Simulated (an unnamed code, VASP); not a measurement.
# Sn in VASP and in the unnamed code

POSCAR

```
Sn
1.0
   -2.9596121516      2.9596121516      1.6098937015
    2.9596121516     -2.9596121516      1.6098937015
    2.9596121516      2.9596121516     -1.6098937015
Sn
2
Direct
    0.7500000000      0.2500000000      0.5000000000
    0.0000000000      0.0000000000      0.0000000000
```

File INCAR.step1:

```
SYSTEM = Sn
ALGO = Normal ; EDIFF = 1E-4
ENCUT = 520 ; GGA = PE
ISMEAR = -1 ; LASPH = .TRUE.
LCHARG = .FALSE. ; LREAL = .FALSE.
LWAVE = .TRUE. ; NBANDS = 21
NELM = 80 ; PREC = Accurate
SIGMA = 0.05
```

Contents of INCAR.step2:

```
SYSTEM = Sn
ALGO = Normal ; EDIFF = 1E-8
ENCUT = 520 ; ISIF = 2
ISMEAR = -1 ; ISTART = 1
LASPH = .TRUE. ; LCHARG = .FALSE.
LEFG = .TRUE. ; LMIXTAU = .TRUE.
LREAL = .FALSE. ; LWAVE = .FALSE.
METAGGA = R2SCAN ; NBANDS = 21
NELM = 80 ; PREC = Accurate
SIGMA = 0.05
```

File KPOINTS:

```
k-points
0
G
  12 12 12
  0 0 0
```

Input for the unnamed code:

```yaml
crystal:
  lattice:
    - [-2.9596121516, 2.9596121516, 1.6098937015]
    - [2.9596121516, -2.9596121516, 1.6098937015]
    - [2.9596121516, 2.9596121516, -1.6098937015]
  atoms:
    - { symbol: Sn, position: [0.75, 0.25, 0.5] }
    - { symbol: Sn, position: [0.0, 0.0, 0.0] }
kpoints:
  mp_grid: { grid: [12, 12, 12] }
scf:
  occupations: { method: fermi_dirac, width: 0.05 }
hamiltonian:
  xc: r2scan
  pseudopotentials: { kind: paw }
output:
  forces: true
  stress: true
  eigenvalues: true
  efg: { contact_densities: true }
  write_density: true
  write_potential: true
  elf: true
  volumetric_format: npy
```

Change from the starting cell: volume scaled by 1.02, PAW files.

Alike in both runs: task electric field gradients; functional r2SCAN; k mesh 12 × 12 × 12; occupations fermi-dirac, width 0.05 eV; no spin polarisation.

|  | VASP | unnamed code |
| --- | --- | --- |
| version | VASP 6.6.1 | unnamed code |
| potentials or method | VASP PAW PBE potentials, release 64 (Sn_d) | PAW with the unnamed code's default frozen-core files, scalar-relativistic |
| plane-wave cutoff (eV) | 520 | 500 |
| valence electrons in the cell | 28 | 28 |

|  | VASP | unnamed code | unnamed code less VASP |
| --- | --- | --- | --- |
| pressure (GPa) | -1.2 | -1.2 | +0.02 |
| traceless stress, the component that is largest in VASP (GPa) | 0.07 | 0.07 | 0.000 |
| size of Vzz on the site where it differs most (V/Å²) | 39.9 | 40.2 | +0.28 |

VASP's potentials were made for PBE, not for r2SCAN. The functional is the same, so the differences come from potentials, cutoffs and numerics.

How long it took:

|  | VASP | unnamed code |
| --- | --- | --- |
| wall time | not given | 32 s |
| run on | 1 core | 1 thread |
| processor | AMD EPYC 9R45 (Zen 5) | not recorded |
| launch command | `mpirun -np 1 vasp_std > vasp.out` | `dft run input.yaml --threads 1 --pin off --max-ram 2048MiB --backend cpu --events-out ev --progress --plain --runs-dir out` |

Each time is that of a single run on a host shared with other jobs, which can slow it. A time includes anything else that the run computed. The unnamed code was a development build. These times show the scale of the cost.
